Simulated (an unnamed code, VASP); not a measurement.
**Two plane-wave programs on Zn7GaO8**

```
Ga Zn O
1.0
     0.00000    4.61799   -4.61799
     4.61799    4.61799    0.00000
     4.61799    0.00000   -4.61799
Ga Zn O
1 7 8
Direct
  0.00000 0.00000 0.50000
  0.99720 0.50280 0.49720
  0.50280 0.99720 0.49720
  0.50280 0.50280 0.49720
  0.99720 0.99720 0.00280
  0.99720 0.50280 0.00280
  0.50280 0.99720 0.00280
  0.50000 0.50000 0.00000
  0.11998 0.11998 0.14005
  0.12562 0.62479 0.12479
  0.62479 0.12562 0.12479
  0.62479 0.62479 0.12479
  0.11998 0.11998 0.61998
  0.11998 0.64005 0.61998
  0.64005 0.11998 0.61998
  0.62479 0.62479 0.62562
```

Alike in both runs: functional PBE; k mesh 3 × 3 × 3; occupations gaussian, width 0.01 eV; collinear spin.

The unnamed code relaxed the structure, and its values are those at the end. VASP's run is a single point on that final structure, the one shown.

```csv
,VASP,unnamed code
version,VASP 6.6.1,unnamed code
potentials or method,"VASP PAW PBE potentials, release 64 (Ga_d, Zn, O), cutoff 520 eV","scalar-relativistic, plane waves, PAW"
valence electrons in the cell,145,145
```

|  | VASP | unnamed code | unnamed code less VASP |
| --- | --- | --- | --- |
| gap on the k mesh at the Fermi level (eV) | none | none | - |
| rms of the force components (eV/Å) | 0.011 | 0.004 | -0.0073 |
| net moment per atom (μB) | 0.01 | 0.01 | 0.000 |

A gap of «none» marks a metal or a gap that the smearing closes.

The k mesh is coarse, so the values compare programs but aren't converged.

How long it took:

- unnamed code: 26 s of wall time on 4 threads of an Arm Neoverse V2, started by `dft run input.yaml --threads 4 --pin off --max-ram 8192MiB --backend cpu --events-out ev --progress --plain --runs-dir out`.

Each time is that of a single run on a shared host, so it is rough. The unnamed code's time covers its whole relaxation, of 5 steps. The unnamed code was a development build. These times show the scale of the cost.
